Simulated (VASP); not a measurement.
Input of a VASP 6.6.1 run:

INCAR

```
  PREC = Accurate
  ENCUT = 500
  EDIFF = 1E-6
  ISMEAR = 0
  SIGMA = 0.02
  LREAL = False
  LASPH = True
  NELM = 120
  ALGO = Normal
  ISIF = 2
  LWAVE = False
  LCHARG = False
  NBANDS = 17
  GGA_COMPAT = False
```

File KPOINTS:

```
regular mesh
0
Gamma
  10 10 10
```

File POSCAR:

```
TePb
1.0
    0.0000000000      3.1904425257      3.1904425257
    3.1904425257      0.0000000000      3.1904425257
    3.1904425257      3.1904425257      0.0000000000
Pb Te
1 1
Direct
    0.0000000000      0.0000000000      0.0000000000
    0.5000000000      0.5000000000      0.5000000000
```

Potentials or basis: VASP PAW LDA potentials, release 64 (Pb_d, Te).

The run is started by

```sh
$ cat potpaw_LDA.64/Pb_d/POTCAR potpaw_LDA.64/Te/POTCAR > POTCAR
$ mpirun -np 1 vasp_std > vasp.out
```

(1) Predict the pressure.

(2) What does it give for the band gap on the k mesh?

Answers

(1) 0.1 GPa.

(2) 0.55 eV.

Caveat: spin-orbit coupling is left out, which moves the levels of the heavy elements.

The LDA single point behind this (2 atoms in its input) took 53 s of wall time on one MPI rank of Intel Xeon 8481C. The host was shared with other jobs, which can slow a run.
